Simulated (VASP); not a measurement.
## Ga2O3: single point with PBE

Ga2O3:

```
Ga O
1.0
     2.41136    4.23488   -0.01682
    -2.39250    4.22399    0.02140
    -2.43314    1.40674    4.33137
Ga O
4 6
Direct
  0.37876 0.26925 0.07596
  0.14260 0.70173 0.43658
  0.65209 0.69862 0.94124
  0.84005 0.30493 0.54653
  0.55530 0.20043 0.72607
  0.27618 0.76874 0.76578
  0.94706 0.50521 0.74384
  0.47506 0.77175 0.26867
  0.74061 0.20206 0.24266
  0.05228 0.50897 0.24191
```

```
Program             : VASP 6.6.1
Task                : single point
Functional          : PBE
Potentials or basis : VASP PAW PBE potentials, release 64 (Ga_d, O)
Cutoff              : 600 eV
k mesh              : 5 × 5 × 4, shifted
Occupations         : fermi-dirac, width 0.1 eV
Spin                : no spin polarisation
```

| Item | Value |
| --- | --- |
| Pressure | 43.0 GPa |
| Largest force | 4.590 eV/Å |
| Band gap on the k mesh | 4.08 eV (least direct gap 4.13 eV) |

Forces in eV/Å, atoms in the order of the input:
```
Ga  -1.182 -2.027 -0.968
Ga  -0.183  0.827  0.049
Ga   0.091  0.825 -1.712
Ga   2.916  1.057  3.384
O    0.037 -1.267  1.801
O   -2.170  0.002 -1.846
O    0.737 -0.393  0.577
O   -3.392  0.227 -2.536
O    2.216  1.320  1.336
O    0.930 -0.569 -0.085
```

Stress tensor (GPa, compression positive):
```
42.24  2.27  4.55
 2.27 42.44  1.95
 4.55  1.95 44.17
```

Levels at points of the mesh, in eV from the valence-band top:
| k point | band 42 | band 43 | band 44 | band 45 | band 46 | band 47 |
| --- | --- | --- | --- | --- | --- | --- |
| (0.50, 0.50, 0.00) | -0.96 | -0.25 | -0.13 | 6.98 | 7.34 | 7.46 |
| (0.50, 0.50, 0.50) | -0.77 | -0.24 | -0.17 | 7.40 | 7.73 | 8.08 |

Run time: 4.8 min on 1 thread of Oxide Virtual Turin-like Processor, with other jobs on the host, peak memory 0.35 GiB.

Caveat: the cell stands under pressure; a shifted mesh leaves out Γ, where band edges can lie; forces of over 1 eV/Å act on the atoms, so gaps and moduli don't describe the material at rest. A k mesh can miss the band edges.
